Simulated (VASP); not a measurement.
# Ta (Im-3m) in VASP: relaxation of cell and atoms with LDA

Aim: the relaxation of cell and atoms of Ta with LDA.

All numbers are computed with VASP 6.6.1; they aren't measurements. Logs are shortened: lines on timing, memory, paths and dates and some standing lists are left out, and cuts for length are marked.

## Step 1: The cell of the first run

Symmetry: Im-3m, No. 229, cubic system. Conventional cell: a = 3.280 Å, b = 3.280 Å, c = 3.280 Å, α = 90.00°, β = 90.00°, γ = 90.00°. Within 3.7 Å of Ta (site symmetry m-3m) lie 14 Ta at 2.84 to 3.28 Å.

## Step 2: Relaxation of cell and atoms, LDA

INCAR

```
PREC = Accurate
ENCUT = 500
EDIFF = 1E-7
ISMEAR = 0
SIGMA = 0.1
LREAL = False
LASPH = True
NELM = 120
ALGO = Normal
ISIF = 3
LWAVE = False
LCHARG = False
IBRION = 2
NSW = 100
EDIFFG = -0.002
GGA_COMPAT = False
NELMIN = 4
```

KPOINTS

```
regular mesh
0
Gamma
  18 18 18
```

POSCAR

```
Ta
1.0
   -1.6400000000      1.6400000000      1.6400000000
    1.6400000000     -1.6400000000      1.6400000000
    1.6400000000      1.6400000000     -1.6400000000
Ta
1
Direct
    0.0000000000      0.0000000000      0.0000000000
```

Potentials or basis: VASP PAW LDA potentials, release 64 (Ta_pv).

On the command line:

```bash
cat potpaw_LDA.64/Ta_pv/POTCAR > POTCAR
mpirun -np 1 vasp_std > vasp.out
```

OUTCAR:

```text
PREC = Accurate
   ENCUT = 500
   EDIFF = 1E-7
   ISMEAR = 0
   LREAL = False
   LASPH = True
   NELM = 120
   ISIF = 3
   IBRION = 2
   NSW = 100
   EDIFFG = -0.002
   NELMIN = 4

 ion  position               nearest neighbor table
   1  0.000  0.000  0.000-

  LATTYP: Found a body centered cubic cell.
 ALAT       =     3.2800000000

  Lattice vectors:

 A1 = (  -1.6400000000,   1.6400000000,   1.6400000000)
 A2 = (   1.6400000000,  -1.6400000000,   1.6400000000)
 A3 = (   1.6400000000,   1.6400000000,  -1.6400000000)

Analysis of symmetry for initial positions (statically):
=====================================================================
 Subroutine PRICEL returns:
 Original cell was already a primitive cell.

 Routine SETGRP: Setting up the symmetry group for a
 body centered cubic supercell.

 Subroutine GETGRP returns: Found 48 space group operations
 (whereof 48 operations were pure point group operations)
 out of a pool of 48 trial point group operations.

The static configuration has the point symmetry O_h .

Analysis of symmetry for dynamics (positions and initial velocities):
=====================================================================
 Subroutine PRICEL returns:
 Original cell was already a primitive cell.

 Routine SETGRP: Setting up the symmetry group for a
 body centered cubic supercell.

 Subroutine GETGRP returns: Found 48 space group operations
 (whereof 48 operations were pure point group operations)
 out of a pool of 48 trial point group operations.

The dynamic configuration has the point symmetry O_h .

 Subroutine INISYM returns: Found 48 space group operations
 (whereof 48 operations are pure point group operations),
 and found     1 'primitive' translations

----------------------------------------------------------------------------------------

                                     Primitive cell

  volume of cell :      17.6438

  direct lattice vectors                    reciprocal lattice vectors
    -1.640000000  1.640000000  1.640000000     0.000000000  0.304878049  0.304878049
     1.640000000 -1.640000000  1.640000000     0.304878049  0.000000000  0.304878049
     1.640000000  1.640000000 -1.640000000     0.304878049  0.304878049  0.000000000

  length of vectors
     2.840563324  2.840563324  2.840563324     0.431162671  0.431162671  0.431162671

  position of ions in fractional coordinates (direct lattice)
     0.000000000  0.000000000  0.000000000

  ion indices of the primitive-cell ions
   primitive index   ion index
                 1           1

----------------------------------------------------------------------------------------

 KPOINTS: regular mesh

Automatic generation of k-mesh.
 Grid dimensions read from file:
 generate k-points for:   18   18   18

 Generating k-lattice:

  Cartesian coordinates                     Fractional coordinates (reciprocal lattice)
     0.000000000  0.016937669  0.016937669     0.055555556  0.000000000  0.000000000
     0.016937669  0.000000000  0.016937669     0.000000000  0.055555556  0.000000000
     0.016937669  0.016937669  0.000000000     0.000000000  0.000000000  0.055555556

  Length of vectors
     0.023953482  0.023953482  0.023953482

  Shift w.r.t. Gamma in fractional coordinates (k-lattice)
     0.000000000  0.000000000  0.000000000

 Subroutine IBZKPT returns following result:
 ===========================================

 Found    195 irreducible k-points:

 Following reciprocal coordinates:
            Coordinates               Weight
  0.000000  0.000000  0.000000      1.000000
  0.055556  0.000000  0.000000     12.000000
  0.111111  0.000000  0.000000     12.000000
  0.166667  0.000000  0.000000     12.000000
  0.222222  0.000000  0.000000     12.000000
  0.277778  0.000000  0.000000     12.000000
[... 16 lines left out ...]
  0.333333  0.111111  0.000000     48.000000
  0.388889  0.111111 -0.000000     48.000000
 [... further k-points ...]
   k-points           NKPTS =    195   k-points in BZ     NKDIM =    195   number of bands    NBANDS=      9
   number of dos      NEDOS =    301   number of ions     NIONS =      1
   total plane-waves  NPLWV =  13824
   dimension x,y,z NGX =    24 NGY =   24 NGZ =   24
   dimension x,y,z NGXF=    48 NGYF=   48 NGZF=   48
   ions per type =               1
   NGX,Y,Z   is equivalent  to a cutoff of  14.05, 14.05, 14.05 a.u.
   NGXF,Y,Z  is equivalent  to a cutoff of  28.09, 28.09, 28.09 a.u.
 SYSTEM =  unknown system
   PREC   = accura    normal or accurate (medium, high low for compatibility)
   ISTART =      0    job   : 0-new  1-cont  2-samecut
   ICHARG =      2    charge: 1-file 2-atom 10-const
   ISPIN  =      1    spin polarized calculation?
   LNONCOLLINEAR =      F non collinear calculations
   LSORBIT =      F    spin-orbit coupling
   LASPH  =      T    aspherical Exc in radial PAW
   ENCUT  =  500.0 eV  36.75 Ry    6.06 a.u.   5.18  5.18  5.18*2*pi/ulx,y,z
   NELM   =    120;   NELMIN=  4; NELMDL= -5     # of ELM steps
   EDIFF  = 0.1E-06   stopping-criterion for ELM
   LREAL  =      F    real-space projection
   EDIFFG = -.2E-02   stopping-criterion for IOM
   NSW    =    100    number of steps for IOM
   IBRION =      2    ionic relax: 0-MD 1-quasi-New 2-CG
   NFREE  =      1    steps in history (QN), initial steepest desc. (CG)
   ISIF   =      3    stress and relaxation
   ISYM   =      2    0-nonsym 1-usesym 2-fastsym
   POTIM  = 0.5000    time-step for ionic-motion
   TEBEG  =    0.0;   TEEND  =   0.0 temperature during run
   PSTRESS=    0.0 pullay stress
   NELECT =      11.0000    total number of electrons
   NUPDOWN=      -1.0000    fix difference up-down
   EMIN   =  10.00;   EMAX   =-10.00  energy-range for DOS
   EFERMI =   0.00;   METHOD = LEGACY
   ISMEAR =     0;   SIGMA  =   0.10  broadening in eV -4-tet -1-fermi 0-gaus
   EFERMI_NEDOS =   21; number of points for ismear=-14 and -15
   IALGO  =     38    algorithm
   IMIX   =      4    mixing-type and parameters
     AMIX     =   0.40;   BMIX     =  1.00
     AMIX_MAG =   1.60;   BMIX_MAG =  1.00
  volume/ion in A,a.u.               =      17.64       119.07
  Fermi-wavevector in a.u.,A,eV,Ry     =   1.398541  2.642859 26.611867  1.955917
  Thomas-Fermi vector in A             =   2.521689
   LORBIT       =      0    0 simple, 1 ext, 2 COOP (PROOUT), +10 PAW based schemes
   GGA     = CA    functional components
   LHFCALC =     F    Hartree Fock is set to
   AEXX    =    0.0000 exact exchange contribution
   IVDW    =     0    specifies the selected vdW correction
   LEPSILON=     F    determine dielectric tensor
   LRPA    =     F    only Hartree local field effects (RPA)
 conjugate gradient relaxation of ions
 non-spin polarized calculation
 Gauss-broadening in eV      SIGMA  =   0.10
  energy-cutoff  :      500.00
  volume of cell :       17.64
 maximum number of plane-waves:       468
 NGX is ok and might be reduce to    24

--------------------------------------- Ionic step        1  -------------------------------------------

 number of electron      11.0000002 magnetization

 Free energy of the ion-electron system (eV)
  ---------------------------------------------------
  ext. energy  EPLUGINS =         0.00000000
  ---------------------------------------------------
  free energy    TOTEN  =       -12.82780143 eV

  energy without entropy =      -12.82199558  energy(sigma->0) =      -12.82489851

------------------------ aborting loop because EDIFF is reached ----------------------------------------

  FORCE on cell =-STRESS in cart. coord.  units (eV):
  Direction    XX          YY          ZZ          XY          YZ          ZX
  --------------------------------------------------------------------------------------
  -------------------------------------------------------------------------------------
  Total       -0.4945114     -0.4945114     -0.4945114      0.0000000      0.0000000     -0.0000000
  in kB      -44.9050635    -44.9050635    -44.9050635      0.0000000      0.0000000     -0.0000000
  external PRESSURE =     -44.9050635 kB  Pullay stress =       0.0000000 kB
[... 90 lines left out ...]
  energy  without entropy=      -12.8272775914  energy(sigma->0) =      -12.83015916

--------------------------------------- Ionic step        4  -------------------------------------------

 number of electron      11.0000000 magnetization

 Free energy of the ion-electron system (eV)
  ---------------------------------------------------
  ext. energy  EPLUGINS =         0.00000000
  ---------------------------------------------------
  free energy    TOTEN  =       -12.83304335 eV

  energy without entropy =      -12.82727824  energy(sigma->0) =      -12.83016079

 E-fermi :   5.7480     XC(G=0): -13.0087

 val. band max:        5.7479791124   @ k =  -0.3333   0.3333   0.1667
 cond. band min:       5.7590782023   @ k =  -0.2222   0.2222   0.1667
 fundamental gap:      0.0110990898
 Fermi energy:         5.7479895260

 k-point     1 :       0.0000    0.0000    0.0000
  band No.  band energies     occupation
      1     -26.9849      2.00000
      2     -26.9849      2.00000
      3     -26.9849      2.00000
      4      -2.2474      2.00000
      5       6.4179      0.00000
      6       6.4179      0.00000
      7       6.4179      0.00000
      8       9.8272      0.00000
      9       9.8272      0.00000
[... 265 lines left out ...]
 k-point    24 :       0.3889    0.1111   -0.0000
  band No.  band energies     occupation
      1     -28.2701      2.00000
      2     -27.4629      2.00000
      3     -27.0554      2.00000
      4       1.6178      2.00000
      5       4.1779      2.00000
      6       6.6280      0.00000
      7       9.5991      0.00000
      8      10.9677      0.00000
      9      14.0306      0.00000

 [... further k-points ...]
[... 5 lines left out ...]
  --------------------------------------------------------------------------------------
  -------------------------------------------------------------------------------------
  Total       -0.0011838     -0.0011838     -0.0011838      0.0000000     -0.0000000      0.0000000
  in kB       -0.1097790     -0.1097790     -0.1097790      0.0000000     -0.0000000      0.0000000
  external PRESSURE =      -0.1097790 kB  Pullay stress =       0.0000000 kB
[... 16 lines left out ...]
  FREE ENERGIE OF THE ION-ELECTRON SYSTEM (eV)
  ---------------------------------------------------
  free  energy   TOTEN  =       -12.8330433487 eV

  energy  without entropy=      -12.8272782405  energy(sigma->0) =      -12.83016079

 reached required accuracy - stopping structural energy minimisation
```

Run time: 47 s. Hardware: 1 thread of Intel Xeon 8481C, shared host; peak memory 0.17 GiB.

Results:

```yaml
Free_energy: -12.8330 eV
Relaxed_volume: 17.28 Å³/atom
Relaxed_cell: a = 2.821 Å, b = 2.821 Å, c = 2.821 Å, α = 109.47°, β = 109.47°, γ = 109.47°
Space_group_after_relaxing_to_0.1_Å: Im-3m (No. 229)
Energy_gained_by_relaxing: 5.2 meV/atom
Ionic_steps: 4
Pressure_after_relaxing: 0.0 GPa
Band_gap_on_the_k_mesh: zero (an odd number of electrons rules out a gap without spin polarisation)
```

Step by step:
| step | energy change (eV) | largest force (eV/Å) | pressure (GPa) | volume (Å³) |
| --- | --- | --- | --- | --- |
| 1 | 0.0000 | 0.0000 | -4.49 | 17.64 |
| 2 | 0.0275 | 0.0000 | 12.60 | 16.41 |
| 3 | -0.0052 | 0.0000 | -0.11 | 17.28 |
| 4 | -0.0052 | 0.0000 | -0.01 | 17.28 |

Final structure:
```
Ta
1.0
    -1.62855    1.62855    1.62855
     1.62855   -1.62855    1.62855
     1.62855    1.62855   -1.62855
Ta
1
Direct
  0.00000 0.00000 0.00000
```

Caveat: spin-orbit coupling is left out, which moves the levels of the heavy elements.
